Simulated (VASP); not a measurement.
**Sc3AlP: relaxation of cell and atoms with PBE**

Crystal: Sc3AlP.

```xyz
5
Lattice="4.9913 0.0000 0.0000 0.0000 4.9913 0.0000 0.0000 0.0000 4.9913" Properties=species:S:1:pos:R:3 pbc="T T T"
Sc    2.4957    0.0000    0.0000
Sc    0.0000    2.4957    0.0000
Sc    0.0000    0.0000    2.4957
Al    0.0000    0.0000    0.0000
P     2.4957    2.4957    2.4957
```

The cell was generated, and may not be a known phase.

```json
{"Program": "VASP 6.6.1", "Task": "relaxation of cell and atoms", "Functional": "PBE", "Potentials or basis": "VASP PAW PBE potentials, release 64 (Sc_sv, Al, P)", "Cutoff": "600 eV", "k mesh": "8 × 8 × 8", "Occupations": "gaussian, width 0.1 eV", "Spin": "no spin polarisation", "Dipole correction": "no", "Further INCAR settings": "ALGO = Normal; EDIFF = 1e-07; IBRION = 2; EDIFFG = -0.01; NSW = 100; ISIF = 3"}
```

The relaxed volume is 25.19 Å³/atom. The relaxed cell is a = 5.013 Å, b = 5.013 Å, c = 5.013 Å, α = 90.00°, β = 90.00°, γ = 90.00°. The space group after relaxing (to 0.1 Å) is Pm-3m (No. 221) and the energy gained by relaxing is 0.5 meV/atom. The ionic steps are 2, the pressure after relaxing is -0.1 GPa and the band gap on the k mesh is zero (an odd number of electrons rules out a gap without spin polarisation).

The path:
| step | energy change (eV) | largest force (eV/Å) | pressure (GPa) | volume (Å³) |
| --- | --- | --- | --- | --- |
| 1 | 0.0000 | 0.0000 | 0.57 | 124.35 |
| 2 | -0.0025 | 0.0000 | -0.05 | 125.94 |

Final structure:
```cif
data_structure
_symmetry_space_group_name_H-M 'P 1'
_symmetry_Int_Tables_number 1
_cell_length_a 5.0125
_cell_length_b 5.0125
_cell_length_c 5.0125
_cell_angle_alpha 90.000
_cell_angle_beta 90.000
_cell_angle_gamma 90.000
_cell_volume 125.94
loop_
_atom_site_label
_atom_site_type_symbol
_atom_site_fract_x
_atom_site_fract_y
_atom_site_fract_z
_atom_site_occupancy
Sc1 Sc 0.50000 0.00000 0.00000 1
Sc2 Sc 0.00000 0.50000 0.00000 1
Sc3 Sc 0.00000 0.00000 0.50000 1
Al1 Al 0.00000 0.00000 0.00000 1
P1 P 0.50000 0.50000 0.50000 1
```

Levels at points of the mesh, in eV from the Fermi level:
```csv
k point,band 18,band 19,band 20,band 21,band 22,band 23
"(0.00, 0.00, 0.00)",-0.62,-0.62,-0.62,-0.51,-0.51,-0.17
"(0.50, 0.00, 0.00)",-1.90,-0.80,-0.80,-0.37,0.34,0.76
"(0.50, 0.50, 0.00)",-1.23,-1.17,-1.17,0.32,0.32,1.08
"(0.50, 0.50, 0.50)",-2.44,-2.44,-2.44,0.88,0.98,1.00
```

Run time: 5.4 min on 1 thread of Intel(R) Xeon(R) 6975P-C (Granite Rapids), with other jobs on the host, peak memory 0.33 GiB.
